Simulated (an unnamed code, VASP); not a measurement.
**Si in VASP and in the unnamed code**

```
Si
1.0
     3.80219    0.00000    0.00000
    -1.90109    3.29279    0.00000
     0.00000    0.00000    6.28841
Si
4
Direct
  0.33333 0.66667 0.00002
  0.66667 0.33333 0.50002
  0.33333 0.66667 0.37398
  0.66667 0.33333 0.87398
```

Alike in both runs: task single point; functional LDA; k mesh 9 × 9 × 6; no spin polarisation.

```csv
,VASP,unnamed code
version,VASP 6.6.1,unnamed code
potentials or method,"VASP PAW LDA potentials, release 64 (Si), cutoff 520 eV","scalar-relativistic, plane waves, PAW"
occupations,"gaussian, width 0.01 eV",fixed
valence electrons in the cell,16,16
```

```tsv
	VASP	unnamed code	unnamed code less VASP
gap on the k mesh at the Fermi level (eV)	0.31	0.31	+0.004
least direct gap on the mesh (eV)	0.99	0.99	-0.007
```

LDA's correlation is that of Perdew and Zunger in VASP and of Perdew and Wang (1992) in the unnamed code.

Cost of the runs:

- unnamed code: 1.4 s of wall time on 4 threads of an Intel Xeon Platinum 8488C (Sapphire Rapids), started by `dft run input.yaml --threads 4 --pin off --max-ram 10240MiB --backend cpu --events-out ev --progress --plain --runs-dir out`.

Each time is that of a single run on a shared host, so it is rough. A time includes anything else that the run computed. The unnamed code was a development build.
